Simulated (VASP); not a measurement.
Set up this calculation in VASP 6.6.1, as the native input.

```
Task                   : single point
Functional             : PBEsol
Potentials or basis    : VASP PAW PBE potentials, release 64 (O, H, Au)
Cutoff                 : 600 eV
k mesh                 : 4 × 4 × 4
Occupations            : gaussian, width 0.05 eV
Spin                   : no spin polarisation
Dipole correction      : no
Further INCAR settings : ALGO = Normal; EDIFF = 1e-06; NBANDS = 28
```

The structure of HAu3O lies in POSCAR:

```
HAu3O
1.0
    4.0392409252      0.0000000000      0.0000000000
    0.0000000000      4.0392409252      0.0000000000
    0.0000000000      0.0000000000      4.0392409252
O H Au
1 1 3
Direct
    0.0000000000      0.0000000000      0.0000000000
    0.5000000000      0.5000000000      0.5000000000
    0.5000000000      0.5000000000      0.0000000000
    0.5000000000      0.0000000000      0.5000000000
    0.0000000000      0.5000000000      0.5000000000
```

One way to write it, as run:

INCAR

```
SYSTEM = HAu3O
PREC = Accurate
ENCUT = 600
EDIFF = 1E-6
ISMEAR = 0
SIGMA = 0.05
LREAL = .FALSE.
LASPH = .TRUE.
NELM = 120
ALGO = Normal
ISIF = 2
LWAVE = .FALSE.
LCHARG = .FALSE.
GGA = PS
NBANDS = 28
GGA_COMPAT = .FALSE.
```

KPOINTS

```
regular mesh
0
G
  4 4 4
  0 0 0
```

Potentials or basis: VASP PAW PBE potentials, release 64 (O, H, Au).

Run with:

```sh
$ cat potpaw_PBE.64/O/POTCAR potpaw_PBE.64/H/POTCAR potpaw_PBE.64/Au/POTCAR > POTCAR
$ mpirun -np 1 vasp_std > vasp.out
```

It gave:

| Item | Value |
| --- | --- |
| Pressure | -2.9 GPa |
| Band gap on the k mesh | 0.08 eV (least direct gap 0.24 eV) |

Caveat: the PAW data sets were made with another functional, which shifts forces and pressure a little; spin-orbit coupling is left out, which moves the levels of the heavy elements.

Wall time 24 s on 1 thread of Intel Xeon 8481C, on a shared host, peak memory 0.18 GiB.
